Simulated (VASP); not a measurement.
# Al in VASP: single point with PBE+D3(BJ)

Aim: the single point of Al with PBE+D3(BJ).

All numbers are computed with VASP 6.6.1; they aren't measurements. Logs are shortened: lines on timing, memory, paths and dates and some standing lists are left out, and cuts for length are marked.

### Step 1. The cell of the first run

The cell holds a slab with vacuum, 17 atoms: a = 5.728 Å, b = 5.728 Å, c = 18.015 Å, α = 90.00°, β = 90.00°, γ = 60.00°.

### Step 2. Single point, PBE+D3(BJ)

INCAR

```
  PREC = Accurate
  ENCUT = 400
  EDIFF = 1E-6
  ISMEAR = 0
  SIGMA = 0.1
  LREAL = F
  LASPH = T
  NELM = 120
  ALGO = Normal
  ISIF = 2
  LWAVE = F
  LCHARG = T
  GGA = PE
  IVDW = 12
  LELF = T
  LVHAR = T
  NBANDS = 40
  GGA_COMPAT = F
  NELMDL = -8
```

KPOINTS

```
regular mesh
0
Gamma
  3 3 1
```

POSCAR

```
Al
1.0
    5.7275650000      0.0000000000      0.0000000000
    2.8637820000      4.9602170000      0.0000000000
    0.0000000000      0.0000000000     18.0148060000
Al
17
Direct
    0.0000000000      0.0000000000      0.0555098956
    0.5000000873      0.0000000000      0.0555098956
   -0.0000000504      0.5000001008      0.0555098956
    0.5000000369      0.5000001008      0.0555098956
    0.1684350626      0.1646966252      0.1833302562
    0.6684139063      0.1687369726      0.1839855506
    0.1673810346      0.6672359294      0.1833570675
    0.6644004931      0.6685501864      0.1832899005
   -0.1667819838      0.3337868081      0.3080841392
    0.3308979417      0.3286271548      0.3092935888
   -0.1718627776      0.8311995221      0.3093015268
    0.3318694820      0.8320029144      0.3084571102
   -0.0173229395      0.0160103883      0.4334324777
    0.4889918545     -0.0102838243      0.4436836567
    0.0046465724      0.5053801074      0.4407393563
    0.5154317858      0.4834421559      0.4333639230
    0.2071318989      0.7067600067      0.5474256564
```

Potentials or basis: VASP PAW PBE potentials, release 64 (Al).

Command:

```
$ cat potpaw_PBE.64/Al/POTCAR > POTCAR
$ mpirun -np 1 vasp_std > vasp.out
```

OUTCAR:

```text
PREC = Accurate
   ENCUT = 400
   EDIFF = 1E-6
   ISMEAR = 0
   LREAL = F
   LASPH = T
   NELM = 120
   ISIF = 2
   GGA = PE
   IVDW = 12
   NELMDL = -8
 IVDW          = 12

 ion  position               nearest neighbor table
   1  0.000  0.000  0.056-   7 2.83   5 2.83   6 2.84   2 2.86   3 2.86   4 2.86   4 2.86   3 2.86
                             2 2.86
   2  0.500  0.000  0.056-   8 2.83   5 2.83   6 2.86   1 2.86   3 2.86   4 2.86   4 2.86   1 2.86
                             3 2.86
   3  1.000  0.500  0.056-   7 2.84   5 2.84   8 2.84   4 2.86   2 2.86   1 2.86   1 2.86   4 2.86
                             2 2.86
   4  0.500  0.500  0.056-   8 2.83   7 2.83   6 2.84   3 2.86   2 2.86   1 2.86   1 2.86   2 2.86
                             3 2.86
   5  0.168  0.165  0.183-  10 2.79  12 2.79   9 2.80   2 2.83   1 2.83   3 2.84   8 2.84   7 2.85
                             6 2.85   7 2.88   6 2.88   8 2.89
   6  0.668  0.169  0.184-   9 2.77  10 2.81  11 2.81   4 2.84   1 2.84   8 2.85   5 2.85   2 2.86
                             7 2.86   7 2.87   5 2.88   8 2.88
   7  0.167  0.667  0.183-  12 2.78  10 2.82  11 2.82   4 2.83   1 2.83   3 2.84   8 2.85   5 2.85
                             6 2.86   6 2.87   5 2.88   8 2.88
   8  0.664  0.669  0.183-  11 2.79  12 2.79   9 2.79   2 2.83   4 2.83   3 2.84   5 2.84   7 2.85
                             6 2.85   6 2.88   7 2.88   5 2.89
   9  0.833  0.334  0.308-  16 2.75  13 2.75   6 2.77   8 2.79   5 2.80  11 2.83  10 2.84  12 2.86
                            12 2.87  10 2.89  11 2.89  15 2.93
  10  0.331  0.329  0.309-   5 2.79  16 2.80   6 2.81   7 2.82   9 2.84  12 2.84  11 2.85  15 2.87
                            11 2.88  12 2.89   9 2.89  14 2.95
  11  0.828  0.831  0.309-   8 2.79  13 2.80   6 2.81   7 2.82   9 2.83  12 2.84  10 2.85  15 2.87
                            10 2.88  12 2.89   9 2.89  14 2.95
  12  0.332  0.832  0.308-   7 2.78   5 2.79   8 2.79  16 2.84  11 2.84  13 2.84  10 2.84   9 2.86
                             9 2.87  10 2.89  11 2.89  14 2.89
  13  0.983  0.016  0.433-  17 2.59  16 2.68   9 2.75  11 2.80  14 2.83  12 2.84  15 2.87  15 2.87
                            14 2.91  16 3.05
  14  0.489  0.990  0.444-  16 2.83  13 2.83  15 2.87  15 2.87  12 2.89  13 2.91  16 2.91  10 2.95
                            11 2.95
  15  0.005  0.505  0.441-  17 2.78  13 2.87  11 2.87  16 2.87  14 2.87  14 2.87  10 2.87  16 2.87
                            13 2.87   9 2.93
  16  0.515  0.483  0.433-  17 2.59  13 2.68   9 2.75  10 2.80  14 2.83  12 2.84  15 2.87  15 2.87
                            14 2.91  13 3.05
  17  0.207  0.707  0.547-  16 2.59  13 2.59  15 2.78

  LATTYP: Found a hexagonal cell.
 ALAT       =     5.7275649303
 C/A-ratio  =     3.1452818465

  Lattice vectors:

 A1 = (  -2.8637820000,  -4.9602170000,   0.0000000000)
 A2 = (   5.7275650000,   0.0000000000,   0.0000000000)
 A3 = (   0.0000000000,   0.0000000000,  18.0148060000)

Analysis of symmetry for initial positions (statically):
=====================================================================
 Subroutine PRICEL returns:
 Original cell was already a primitive cell.

 Routine SETGRP: Setting up the symmetry group for a
 hexagonal supercell.

 Subroutine GETGRP returns: Found  1 space group operations
 (whereof  1 operations were pure point group operations)
 out of a pool of 24 trial point group operations.

The static configuration has the point symmetry C_1 .

Analysis of symmetry for dynamics (positions and initial velocities):
=====================================================================
 Subroutine PRICEL returns:
 Original cell was already a primitive cell.

 Routine SETGRP: Setting up the symmetry group for a
 hexagonal supercell.

 Subroutine GETGRP returns: Found  1 space group operations
 (whereof  1 operations were pure point group operations)
 out of a pool of 24 trial point group operations.

The dynamic configuration has the point symmetry C_1 .

 Subroutine INISYM returns: Found  1 space group operations
 (whereof  1 operations are pure point group operations),
 and found     1 'primitive' translations

----------------------------------------------------------------------------------------

                                     Primitive cell

  volume of cell :     511.8000

  direct lattice vectors                    reciprocal lattice vectors
     5.727565000  0.000000000  0.000000000     0.174594265 -0.100802024  0.000000000
     2.863782000  4.960217000  0.000000000     0.000000000  0.201604083  0.000000000
     0.000000000  0.000000000 18.014806000     0.000000000  0.000000000  0.055509896

  length of vectors
     5.727565000  5.727564930 18.014806000     0.201604081  0.201604083  0.055509896

  position of ions in fractional coordinates (direct lattice)
     0.000000000  0.000000000  0.055509896
     0.500000087  0.000000000  0.055509896
     0.999999950  0.500000101  0.055509896
     0.500000037  0.500000101  0.055509896
     0.168435063  0.164696625  0.183330256
     0.668413906  0.168736973  0.183985551
[... 9 lines left out ...]
     0.515431786  0.483442156  0.433363923
     0.207131899  0.706760007  0.547425656

  ion indices of the primitive-cell ions
   primitive index   ion index
                 1           1
                 2           2
                 3           3
                 4           4
                 5           5
                 6           6
[... 9 lines left out ...]
                16          16
                17          17

----------------------------------------------------------------------------------------

 KPOINTS: regular mesh

Automatic generation of k-mesh.
 Grid dimensions read from file:
 generate k-points for:    3    3    1

 Generating k-lattice:

  Cartesian coordinates                     Fractional coordinates (reciprocal lattice)
     0.058198088 -0.033600675  0.000000000     0.333333333  0.000000000  0.000000000
     0.000000000  0.067201361  0.000000000     0.000000000  0.333333333  0.000000000
     0.000000000  0.000000000  0.055509896     0.000000000  0.000000000  1.000000000

  Length of vectors
     0.067201360  0.067201361  0.055509896

  Shift w.r.t. Gamma in fractional coordinates (k-lattice)
     0.000000000  0.000000000  0.000000000

 Subroutine IBZKPT returns following result:
 ===========================================

 Found      5 irreducible k-points:

 Following reciprocal coordinates:
            Coordinates               Weight
  0.000000  0.000000  0.000000      1.000000
  0.333333  0.000000  0.000000      2.000000
  0.333333  0.333333  0.000000      2.000000
  0.000000  0.333333  0.000000      2.000000
 -0.333333  0.333333  0.000000      2.000000
   k-points           NKPTS =      5   k-points in BZ     NKDIM =      5   number of bands    NBANDS=     40
   number of dos      NEDOS =    301   number of ions     NIONS =     17
   total plane-waves  NPLWV = 192000
   dimension x,y,z NGX =    40 NGY =   40 NGZ =  120
   dimension x,y,z NGXF=    80 NGYF=   80 NGZF=  240
   ions per type =              17
   NGX,Y,Z   is equivalent  to a cutoff of  11.61, 11.61, 11.07 a.u.
   NGXF,Y,Z  is equivalent  to a cutoff of  23.22, 23.22, 22.15 a.u.
 SYSTEM =  unknown system
   PREC   = accura    normal or accurate (medium, high low for compatibility)
   ISTART =      0    job   : 0-new  1-cont  2-samecut
   ICHARG =      2    charge: 1-file 2-atom 10-const
   ISPIN  =      1    spin polarized calculation?
   LNONCOLLINEAR =      F non collinear calculations
   LSORBIT =      F    spin-orbit coupling
   LASPH  =      T    aspherical Exc in radial PAW
   ENCUT  =  400.0 eV  29.40 Ry    5.42 a.u.   9.34  9.34 29.38*2*pi/ulx,y,z
   NELM   =    120;   NELMIN=  2; NELMDL= -8     # of ELM steps
   EDIFF  = 0.1E-05   stopping-criterion for ELM
   LREAL  =      F    real-space projection
   EDIFFG = 0.1E-04   stopping-criterion for IOM
   NSW    =      0    number of steps for IOM
   IBRION =     -1    ionic relax: 0-MD 1-quasi-New 2-CG
   NFREE  =      0    steps in history (QN), initial steepest desc. (CG)
   ISIF   =      2    stress and relaxation
   ISYM   =      2    0-nonsym 1-usesym 2-fastsym
   POTIM  = 0.5000    time-step for ionic-motion
   TEBEG  =    0.0;   TEEND  =   0.0 temperature during run
   PSTRESS=    0.0 pullay stress
   NELECT =      51.0000    total number of electrons
   NUPDOWN=      -1.0000    fix difference up-down
   EMIN   =  10.00;   EMAX   =-10.00  energy-range for DOS
   EFERMI =   0.00;   METHOD = LEGACY
   ISMEAR =     0;   SIGMA  =   0.10  broadening in eV -4-tet -1-fermi 0-gaus
   EFERMI_NEDOS =   21; number of points for ismear=-14 and -15
   IALGO  =     38    algorithm
   IMIX   =      4    mixing-type and parameters
     AMIX     =   0.40;   BMIX     =  1.00
     AMIX_MAG =   1.60;   BMIX_MAG =  1.00
  volume/ion in A,a.u.               =      30.11       203.16
  Fermi-wavevector in a.u.,A,eV,Ry     =   0.758982  1.434268  7.837685  0.576054
  Thomas-Fermi vector in A             =   1.857675
   LORBIT       =      0    0 simple, 1 ext, 2 COOP (PROOUT), +10 PAW based schemes
   GGA     = PE    functional components
   LHFCALC =     F    Hartree Fock is set to
   AEXX    =    0.0000 exact exchange contribution
   IVDW    =    12    specifies the selected vdW correction
   LEPSILON=     F    determine dielectric tensor
   LRPA    =     F    only Hartree local field effects (RPA)
 non-spin polarized calculation
 Gauss-broadening in eV      SIGMA  =   0.10
  energy-cutoff  :      400.00
  volume of cell :      511.80
 maximum number of plane-waves:      9347
 NGX is ok and might be reduce to    40

 number of electron      51.0000000 magnetization

 Free energy of the ion-electron system (eV)
  ---------------------------------------------------
  ext. energy  EPLUGINS =         0.00000000
  ---------------------------------------------------
  free energy    TOTEN  =       -60.02758713 eV

  energy without entropy =      -59.93907059  energy(sigma->0) =      -59.98332886

 E-fermi :   2.6471     XC(G=0):  -6.6468

 val. band max:        2.6387529760   @ k =   0.3333   0.3333   0.0000
 cond. band min:       2.6622133144   @ k =   0.3333   0.0000   0.0000
 fundamental gap:      0.0234603384
 Fermi energy:         2.6470569486

 k-point     1 :       0.0000    0.0000    0.0000
  band No.  band energies     occupation
      1      -8.3213      2.00000
      2      -7.2150      2.00000
      3      -5.6875      2.00000
      4      -3.6535      2.00000
      5      -2.5150      2.00000
      6      -2.4979      2.00000
[... 29 lines left out ...]
     36       4.9184      0.00000
     37       4.9278      0.00000

 k-point     2 :       0.3333    0.0000    0.0000
  band No.  band energies     occupation
      1      -7.6563      2.00000
      2      -6.5565      2.00000
      3      -5.6815      2.00000
      4      -5.0555      2.00000
      5      -4.5903      2.00000
      6      -3.7440      2.00000
[... 29 lines left out ...]
     36       4.7637      0.00000
     37       5.1356      0.00000

 k-point     3 :       0.3333    0.3333    0.0000
  band No.  band energies     occupation
      1      -7.6567      2.00000
      2      -6.5581      2.00000
      3      -5.6791      2.00000
      4      -5.0537      2.00000
      5      -4.5733      2.00000
      6      -3.7478      2.00000
[... 29 lines left out ...]
     36       4.8021      0.00000
     37       5.0548      0.00000

 k-point     4 :       0.0000    0.3333    0.0000
  band No.  band energies     occupation
      1      -7.6563      2.00000
      2      -6.5565      2.00000
      3      -5.6815      2.00000
      4      -5.0555      2.00000
      5      -4.5901      2.00000
      6      -3.7441      2.00000
[... 29 lines left out ...]
     36       4.7646      0.00000
     37       5.1354      0.00000

 k-point     5 :      -0.3333    0.3333    0.0000
  band No.  band energies     occupation
      1      -6.3793      2.00000
      2      -6.3324      2.00000
      3      -6.2969      2.00000
      4      -5.3410      2.00000
      5      -5.2462      2.00000
      6      -5.1570      2.00000
[... 29 lines left out ...]
     36       5.2298      0.00000
     37       5.4365      0.00000
 [bands above 37 left out]

------------------------ aborting loop because EDIFF is reached ----------------------------------------

 Edisp (eV)   -4.40018

 E8    (eV) :    -2.0233

  FORCE on cell =-STRESS in cart. coord.  units (eV):
  Direction    XX          YY          ZZ          XY          YZ          ZX
  --------------------------------------------------------------------------------------
  -------------------------------------------------------------------------------------
  Total      -5.84687    -3.92529    -0.17360    -1.67206    -0.00620    -0.00444
  in kB     -18.30347   -12.28804    -0.54345    -5.23436    -0.01941    -0.01390
  external pressure =      -10.38 kB  Pullay stress =        0.00 kB

 VOLUME and BASIS-vectors are now :
 -----------------------------------------------------------------------------
  energy-cutoff  :      400.00
  volume of cell :      511.80
      direct lattice vectors                 reciprocal lattice vectors
     5.727565000  0.000000000  0.000000000     0.174594265 -0.100802024  0.000000000
     2.863782000  4.960217000  0.000000000     0.000000000  0.201604083  0.000000000
     0.000000000  0.000000000 18.014806000     0.000000000  0.000000000  0.055509896

 POSITION                                       TOTAL-FORCE (eV/Angst)
 -----------------------------------------------------------------------------------
      0.00000      0.00000      1.00000         0.025712     -0.146797     -0.017483
      2.86378      0.00000      1.00000        -0.028093     -0.016005      0.018944
      7.15946      2.48011      1.00000         0.117099      0.068034      0.018868
      4.29567      2.48011      1.00000        -0.114261      0.095780     -0.021272
      1.43638      0.81693      3.30266        -0.000019      0.005402     -0.000960
      4.31161      0.83697      3.31446        -0.000951     -0.006598      0.004192
[... 9 lines left out ...]
      4.33664      2.39798      7.80697         0.007719     -0.009903     -0.002095
      3.21037      3.50568      9.86177        -0.004702      0.002360      0.002218
 -----------------------------------------------------------------------------------
    total drift:                                0.000009      0.000010      0.000071

  FREE ENERGIE OF THE ION-ELECTRON SYSTEM (eV)
  ---------------------------------------------------
  free  energy   TOTEN  =       -64.4277638305 eV

  energy  without entropy=      -64.3392472956  energy(sigma->0) =      -64.38350556
```

Wall time 4.1 min (1 thread of Intel Xeon 8481C, shared host); peak memory 0.43 GiB.

Results:

```yaml
Free_energy: -64.4278 eV
Largest_force: 0.151 eV/Å
Band_gap_on_the_k_mesh: zero (an odd number of electrons rules out a gap without spin polarisation)
Dispersion_energy_per_atom: -0.259 eV
```

Forces on the atoms (eV/Å):
```
Al   0.026 -0.147 -0.017
Al  -0.028 -0.016  0.019
Al   0.117  0.068  0.019
Al  -0.114  0.096 -0.021
Al   0.000  0.005 -0.001
Al  -0.001 -0.007  0.004
Al  -0.011  0.001  0.003
Al   0.011  0.001  0.001
Al   0.008 -0.003  0.004
Al  -0.008 -0.005 -0.002
Al  -0.001 -0.001 -0.004
Al   0.000  0.008  0.001
Al  -0.001  0.007 -0.001
Al   0.001  0.001 -0.002
Al  -0.001 -0.003 -0.002
Al   0.008 -0.010 -0.002
Al  -0.005  0.002  0.002
```

Caveat: the k points lie up to 0.42 Å⁻¹ apart, too coarse for converged energies and pressures of a metal; there is no dipole correction, which matters where the two faces differ.

The gap in the log of VASP goes by the Fermi energy; the results here count the filled bands.